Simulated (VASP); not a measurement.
Here is a VASP 6.6.1 calculation.

The input INCAR:

```
PREC     = Accurate       # precision mode
ENCUT    = 520            # plane-wave cutoff, eV
EDIFF    = 1E-7           # SCF threshold, eV
ISMEAR   = 0              # smearing method
SIGMA    = 0.05           # smearing width, eV
LREAL    = False          # projectors in reciprocal space
LASPH    = True           # aspherical terms in the spheres
NELM     = 60             # most SCF steps
ALGO     = Normal         # electronic algorithm
ISIF     = 2              # what is computed and relaxed
LWAVE    = False          # write WAVECAR
LCHARG   = False          # write CHGCAR
GGA      = CA             # functional
NBANDS   = 11             # bands
```

The input KPOINTS:

```
regular mesh
0
Gamma
  12 12 12
```

File POSCAR:

```
NaH
1.0
    3.1026857772     -0.6205371554     -0.6205371554
   -0.6205371554      3.1026857772     -0.6205371554
   -0.6205371554     -0.6205371554      3.1026857772
Na H
1 1
Direct
    0.0000000000      0.0000000000      0.0000000000
    0.5000000000      0.5000000000      0.5000000000
```

Potentials or basis: VASP PAW LDA potentials, release 64 (Na_pv, H).

Launch:

```console
$ cat potpaw_LDA.64/Na_pv/POTCAR potpaw_LDA.64/H/POTCAR > POTCAR
$ mpirun -np 1 vasp_std > vasp.out
```

Estimate the band gap on the k mesh.

2.08 eV (least direct gap 4.06 eV).

Estimate the pressure.

17.8 GPa.

Stress tensor (GPa, compression positive):
```
17.82 18.40 18.40
18.40 17.82 18.40
18.40 18.40 17.82
```

Caveat: the cell stands under pressure. A k mesh can miss the band edges.

Time and hardware: the LDA single point behind this (2 atoms in its input) took 26 s (wall time) on one MPI rank of Intel Xeon Platinum 8259CL (Skylake/Cascade Lake). The host was shared with other jobs, which can slow a run.
